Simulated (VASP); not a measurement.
# In2O3 (R-3c) in VASP: a series of runs, part 2 of 2

VASP 6.6.1. Earlier steps stand in the parts before.

### 3 Single point, PBE

File INCAR:

```
ALGO = Normal
EDIFF = 1E-6
ENCUT = 520
GGA = PE
ISIF = 2
ISMEAR = 0
KPAR = 2
LASPH = T
LCHARG = F
LREAL = Auto
LWAVE = F
NBANDS = 202
NELM = 60
PREC = Accurate
SIGMA = 0.01
```

File KPOINTS:

```
Automatic mesh
0
Gamma
  2 2 2
  0.5 0.5 0.5
```

File POSCAR:

```
In2O3
1.0
   -5.5752353397     -3.2188636242      4.9190313808
    5.5752353397     -3.2188636242      4.9190313808
    0.0000000000      6.4377272484      4.9190313808
In O
16 24
Direct
    0.6427970984      0.6427970984      0.6427970984
    0.1427970984      0.1427970984      0.6427970984
    0.1427970984      0.6427970984      0.1427970984
    0.6427970984      0.1427970984      0.1427970984
    0.8572029016      0.8572029016      0.8572029016
    0.3572029016      0.3572029016      0.8572029016
    0.3572029016      0.8572029016      0.3572029016
    0.8572029016      0.3572029016      0.3572029016
    0.3572029016      0.3572029016      0.3572029016
    0.8572029016      0.8572029016      0.3572029016
    0.8572029016      0.3572029016      0.8572029016
    0.3572029016      0.8572029016      0.8572029016
    0.1427970984      0.1427970984      0.1427970984
    0.6427970984      0.6427970984      0.1427970984
    0.6427970984      0.1427970984      0.6427970984
    0.1427970984      0.6427970984      0.6427970984
    0.6017163992      0.2500000000      0.3982836008
    0.1017163992      0.7500000000      0.3982836008
    0.1017163992      0.2500000000      0.8982836008
    0.6017163992      0.7500000000      0.8982836008
    0.2500000000      0.3982836008      0.6017163992
    0.7500000000      0.8982836008      0.6017163992
    0.7500000000      0.3982836008      0.1017163992
    0.2500000000      0.8982836008      0.1017163992
    0.3982836008      0.6017163992      0.2500000000
    0.8982836008      0.1017163992      0.2500000000
    0.8982836008      0.6017163992      0.7500000000
    0.3982836008      0.1017163992      0.7500000000
    0.3982836008      0.7500000000      0.6017163992
    0.8982836008      0.2500000000      0.6017163992
    0.8982836008      0.7500000000      0.1017163992
    0.3982836008      0.2500000000      0.1017163992
    0.6017163992      0.3982836008      0.7500000000
    0.1017163992      0.8982836008      0.7500000000
    0.1017163992      0.3982836008      0.2500000000
    0.6017163992      0.8982836008      0.2500000000
    0.7500000000      0.6017163992      0.3982836008
    0.2500000000      0.1017163992      0.3982836008
    0.2500000000      0.6017163992      0.8982836008
    0.7500000000      0.1017163992      0.8982836008
```

Potentials or basis: VASP PAW PBE potentials, release 64 (In_d, O).

The run is started by

```bash
$ cat potpaw_PBE.64/In_d/POTCAR potpaw_PBE.64/O/POTCAR > POTCAR
$ mpirun -np 2 vasp_std > vasp.out
```

OUTCAR:

```text
EDIFF = 1E-6
   ENCUT = 520
   GGA = PE
   ISIF = 2
   ISMEAR = 0
   LASPH = T
   LREAL = Auto
   NELM = 60
   PREC = Accurate

 ion  position               nearest neighbor table
   1  0.643  0.643  0.643-  29 2.16  33 2.16  37 2.16  27 2.29  20 2.29  22 2.29   5 3.16  11 3.30
                            12 3.30  10 3.30   8 3.67   7 3.67   6 3.67
   2  0.143  0.143  0.643-  30 2.16  34 2.16  38 2.16  28 2.29  19 2.29  21 2.29   6 3.16  11 3.30
                            12 3.30   9 3.30   8 3.67   7 3.67   5 3.67
   3  0.143  0.643  0.143-  31 2.16  35 2.16  39 2.16  25 2.29  18 2.29  24 2.29   7 3.16   9 3.30
                            10 3.30  12 3.30   5 3.67   6 3.67   8 3.67
   4  0.643  0.143  0.143-  32 2.16  36 2.16  40 2.16  26 2.29  17 2.29  23 2.29   8 3.16   9 3.30
                            10 3.30  11 3.30   5 3.67   6 3.67   7 3.67
   5  0.857  0.857  0.857-  40 2.16  34 2.16  31 2.16  27 2.29  20 2.29  22 2.29   1 3.16  15 3.30
                            16 3.30  14 3.30   4 3.67   3 3.67   2 3.67
   6  0.357  0.357  0.857-  39 2.16  33 2.16  32 2.16  28 2.29  19 2.29  21 2.29   2 3.16  15 3.30
                            16 3.30  13 3.30   4 3.67   3 3.67   1 3.67
   7  0.357  0.857  0.357-  38 2.16  36 2.16  29 2.16  25 2.29  18 2.29  24 2.29   3 3.16  13 3.30
                            14 3.30  16 3.30   1 3.67   2 3.67   4 3.67
   8  0.857  0.357  0.357-  37 2.16  35 2.16  30 2.16  26 2.29  17 2.29  23 2.29   4 3.16  13 3.30
                            14 3.30  15 3.30   1 3.67   2 3.67   3 3.67
   9  0.357  0.357  0.357-  17 2.16  25 2.16  21 2.16  35 2.29  32 2.29  38 2.29  13 3.16   4 3.30
[... 46 lines left out ...]
 A1 = (  -5.5752353397,  -3.2188636242,   4.9190313808)
 A2 = (   5.5752353397,  -3.2188636242,   4.9190313808)
 A3 = (   0.0000000000,   6.4377272484,   4.9190313808)

Analysis of symmetry for initial positions (statically):
=====================================================================
 Subroutine PRICEL returns following result:

  LATTYP: Found a trigonal (rhomboedric) cell.
 ALAT       =     5.8786012585
 COS(alpha) =     0.5502735751

  Lattice vectors:

 A1 = (   0.0000000000,  -3.2188636242,   4.9190313808)
 A2 = (   2.7876176699,   1.6094318121,   4.9190313808)
 A3 = (  -2.7876176698,   1.6094318121,   4.9190313808)

   4 primitive cells build up your supercell.

[... 166 lines left out ...]

 Free energy of the ion-electron system (eV)
  ---------------------------------------------------
  ext. energy  EPLUGINS =         0.00000000
  ---------------------------------------------------
  free energy    TOTEN  =      -221.94563652 eV

  energy without entropy =     -221.94563652  energy(sigma->0) =     -221.94563652

 E-fermi :   5.1024     XC(G=0): -10.9764

 val. band max:        5.0546595527   @ k =  -0.2500   0.2500   0.2500
 cond. band min:       7.4360323444   @ k =   0.2500   0.2500   0.2500
 fundamental gap:      2.3813727917
 Fermi energy:         5.1023874273

 k-point     1 :       0.2500    0.2500    0.2500
  band No.  band energies     occupation
      1     -12.1408      2.00000
      2     -11.8632      2.00000
      3     -11.8632      2.00000
      4     -11.8632      2.00000
      5     -11.6694      2.00000
      6     -11.6694      2.00000
[... 180 lines left out ...]
    187      10.4228      0.00000
    188      11.0890      0.00000

 k-point     2 :      -0.2500    0.2500    0.2500
  band No.  band energies     occupation
      1     -12.1316      2.00000
      2     -11.8757      2.00000
      3     -11.8725      2.00000
      4     -11.8725      2.00000
      5     -11.6629      2.00000
      6     -11.6590      2.00000
[... 180 lines left out ...]
    187      10.8050      0.00000
    188      10.8531      0.00000
 [bands above 188 left out]

------------------------ aborting loop because EDIFF is reached ----------------------------------------

  FORCE on cell =-STRESS in cart. coord.  units (eV):
  Direction    XX          YY          ZZ          XY          YZ          ZX
  --------------------------------------------------------------------------------------
  -------------------------------------------------------------------------------------
  Total        0.9222591      0.9222591      0.4585786     -0.0000000     -0.0000000     -0.0000000
  in kB        2.7897605      2.7897605      1.3871637     -0.0000000     -0.0000000     -0.0000000
  external PRESSURE =       2.3222282 kB  Pullay stress =       0.0000000 kB

 VOLUME and BASIS-vectors are now :
 -----------------------------------------------------------------------------
  energy-cutoff  :      520.00
  volume of cell :      529.66
      direct lattice vectors                 reciprocal lattice vectors
    -5.575235340 -3.218863624  4.919031381    -0.089682313 -0.051778107  0.067764018
     5.575235340 -3.218863624  4.919031381     0.089682313 -0.051778107  0.067764018
     0.000000000  6.437727248  4.919031381     0.000000000  0.103556215  0.067764018

 POSITION                                       TOTAL-FORCE (eV/Angst)
 -----------------------------------------------------------------------------------
      0.00000      0.00000      9.48582        -0.000000     -0.000000      0.010866
      0.00000      3.21886      4.56679        -0.000000     -0.000000      0.010866
      2.78762     -1.60943      4.56679        -0.000000     -0.000000      0.010866
     -2.78762     -1.60943      4.56679        -0.000000     -0.000000      0.010866
      0.00000      0.00000     12.64982        -0.000000     -0.000000     -0.010866
      0.00000      3.21886      7.73079        -0.000000     -0.000000     -0.010866
[... 32 lines left out ...]
      1.96090      3.04135      8.60830         0.006303     -0.010918     -0.000000
     -3.61433      3.04135      8.60830         0.006303     -0.010918     -0.000000
 -----------------------------------------------------------------------------------
    total drift:                               -0.000000     -0.000000     -0.000000

  FREE ENERGIE OF THE ION-ELECTRON SYSTEM (eV)
  ---------------------------------------------------
  free  energy   TOTEN  =      -221.9456365239 eV

  energy  without entropy=     -221.9456365239  energy(sigma->0) =     -221.94563652
```

OSZICAR:

```text
N       E                     dE             d eps       ncg     rms          rms(c)
DAV:   1     0.651330968918E+04    0.65133E+04   -0.14796E+05   816   0.250E+03
DAV:   2     0.158672787641E+04   -0.49266E+04   -0.47735E+04   808   0.771E+02
DAV:   3    -0.219739651024E+01   -0.15889E+04   -0.15072E+04   856   0.352E+02
DAV:   4    -0.253245726791E+03   -0.25105E+03   -0.24596E+03  1072   0.140E+02
DAV:   5    -0.261800111229E+03   -0.85544E+01   -0.84650E+01  1040   0.298E+01    0.434E+01
DAV:   6    -0.221576733246E+03    0.40223E+02   -0.19603E+02  1192   0.640E+01    0.367E+01
DAV:   7    -0.222243963338E+03   -0.66723E+00   -0.16396E+01  1016   0.118E+01    0.928E+00
DAV:   8    -0.222011797210E+03    0.23217E+00   -0.12754E+00  1248   0.381E+00    0.523E+00
DAV:   9    -0.221944754643E+03    0.67043E-01   -0.30811E-01  1144   0.319E+00    0.808E-01
DAV:  10    -0.221942663483E+03    0.20912E-02   -0.66561E-02  1120   0.137E+00    0.201E-01
DAV:  11    -0.221945062247E+03   -0.23988E-02   -0.64044E-03  1016   0.279E-01    0.164E-01
DAV:  12    -0.221945634594E+03   -0.57235E-03   -0.10285E-03   960   0.784E-02    0.237E-02
DAV:  13    -0.221945632914E+03    0.16800E-05   -0.53001E-05  1144   0.234E-02    0.195E-02
DAV:  14    -0.221945636152E+03   -0.32373E-05   -0.71516E-06   712   0.743E-03    0.461E-03
DAV:  15    -0.221945636524E+03   -0.37225E-06   -0.92749E-07   520   0.434E-03
   1 F= -.22194564E+03 E0= -.22194564E+03  d E =-.541346E-12
```

Wall time 1.7 min (2 MPI ranks of Intel Xeon 6975P-C (Granite Rapids), shared host); peak memory 0.54 GiB.

Results:

```
Free energy            : -221.9456 eV
Pressure               : 0.2 GPa
Largest force          : 0.013 eV/Å
Band gap on the k mesh : 2.38 eV
```

Forces in eV/Å, atoms in the order of the input:
```
In   0.000  0.000  0.011
In   0.000  0.000  0.011
In   0.000  0.000  0.011
In   0.000  0.000  0.011
In   0.000  0.000 -0.011
In   0.000  0.000 -0.011
In   0.000  0.000 -0.011
In   0.000  0.000 -0.011
In   0.000  0.000 -0.011
In   0.000  0.000 -0.011
In   0.000  0.000 -0.011
In   0.000  0.000 -0.011
In   0.000  0.000  0.011
In   0.000  0.000  0.011
In   0.000  0.000  0.011
In   0.000  0.000  0.011
O   -0.006 -0.011  0.000
O   -0.006 -0.011  0.000
O   -0.006 -0.011  0.000
O   -0.006 -0.011  0.000
O   -0.006  0.011  0.000
O   -0.006  0.011  0.000
O   -0.006  0.011  0.000
O   -0.006  0.011  0.000
O    0.013  0.000  0.000
O    0.013  0.000  0.000
O    0.013  0.000  0.000
O    0.013  0.000  0.000
O    0.006  0.011  0.000
O    0.006  0.011  0.000
O    0.006  0.011  0.000
O    0.006  0.011  0.000
O   -0.013  0.000  0.000
O   -0.013  0.000  0.000
O   -0.013  0.000  0.000
O   -0.013  0.000  0.000
O    0.006 -0.011  0.000
O    0.006 -0.011  0.000
O    0.006 -0.011  0.000
O    0.006 -0.011  0.000
```

Stress tensor (GPa, compression positive):
```
0.28 0.00 0.00
0.00 0.28 0.00
0.00 0.00 0.14
```

Caveat: spin-orbit coupling is left out, which moves the levels of the heavy elements; a shifted mesh leaves out Γ, where band edges can lie.
